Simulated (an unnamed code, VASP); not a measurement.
ZnS in VASP and in the unnamed code

```
Zn S
1.0
     0.00000    2.16989    2.16989
     2.16989    0.00000    2.16989
     2.16989    2.16989    0.00000
Zn S
1 1
Direct
  0.00000 0.00000 0.00000
  0.25000 0.25000 0.25000
```

Change from the starting cell: volume scaled by 0.55, crystal datasets.

Alike in both runs: task single point; functional LDA; k mesh 12 × 12 × 12; occupations fermi-dirac, width 0.05 eV; no spin polarisation.

```csv
,VASP,unnamed code
version,VASP 6.6.1,unnamed code
potentials or method,"VASP PAW LDA potentials, release 64 (Zn, S), cutoff 500 eV","all-electron PAW with datasets made for the crystal, scalar-relativistic"
```

VASP gave:

| Property | Result |
| --- | --- |
| pressure (GPa) | 195.8 |

Q: What did the unnamed code give for the same quantities?

A: Pressure (GPa): 193.7.

LDA's correlation is that of Perdew and Zunger in VASP and of Perdew and Wang (1992) in the unnamed code. Both programs put the cell under a high pressure, so it lies far from rest at this level. The unnamed code ran all-electron here, and VASP with PAW potentials.

Noted on VASP's run: the cell as given lies far from equilibrium.

Cost of the runs:

|  | VASP | unnamed code |
| --- | --- | --- |
| wall time | not given | 15 s |
| run on | 1 core | 1 thread |
| processor | Intel Xeon 8259CL | Arm Neoverse V1 |
| launch command | `mpirun -np 1 vasp_std > vasp.out` | `dft run input.yaml --threads 1 --pin off --max-ram 2048MiB --backend cpu --events-out ev --progress --plain --runs-dir out` |

Each run was timed once on a host shared with other jobs, which can slow it. A time includes anything else that the run computed. The unnamed code was a development build.
